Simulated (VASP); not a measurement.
Here is a VASP 6.6.1 calculation.

Contents of INCAR:

```
SYSTEM = YbB2
PREC     = Accurate       ! precision mode
ENCUT    = 520            ! plane-wave cutoff, eV
EDIFF    = 1E-6           ! SCF threshold, eV
ISMEAR   = 0              ! smearing method
SIGMA    = 0.05           ! smearing width, eV
LREAL    = .False.        ! projectors in reciprocal space
LASPH    = .True.         ! aspherical terms in the spheres
NELM     = 80             ! most SCF steps
ALGO     = Normal         ! electronic algorithm
ISIF     = 2              ! what is computed and relaxed
LWAVE    = .False.        ! write WAVECAR
LCHARG   = .True.         ! write CHGCAR
GGA      = PE             ! functional
LELF     = .True.         ! ELF
LVHAR    = .True.       
NBANDS   = 22             ! bands
```

The input KPOINTS:

```
Automatic mesh
0
Gamma
  14 14 10
  0 0 0
```

POSCAR

```
YbB2
1.0
    3.1887031571      0.0000000000      0.0000000000
   -1.5943515786      2.7614979391      0.0000000000
    0.0000000000      0.0000000000      3.7866988641
Yb B
1 2
Direct
    0.0000000000      0.0000000000      0.0000000000
    0.3333333333      0.6666666667      0.5000000000
    0.6666666667      0.3333333333      0.5000000000
```

Potentials or basis: VASP PAW PBE potentials, release 64 (Yb, B).

Launch:

```console
$ cat potpaw_PBE.64/Yb/POTCAR potpaw_PBE.64/B/POTCAR > POTCAR
$ mpirun -np 1 vasp_std > vasp.out
```

(1) What does it give for the pressure?

(2) What does it give for the band gap on the k mesh?

Results:

(1) 7.9 GPa.

(2) zero (bands 15 and 16 overlap by 1.34 eV).

Caveat: the cell stands under pressure; spin-orbit coupling is left out, which moves the levels of the heavy elements.

Cost: the PBE single point behind this (3 atoms in its input) took 3.1 min on one MPI rank of Intel Xeon Platinum 8488C (Sapphire Rapids). The host was shared, so the time is rough.
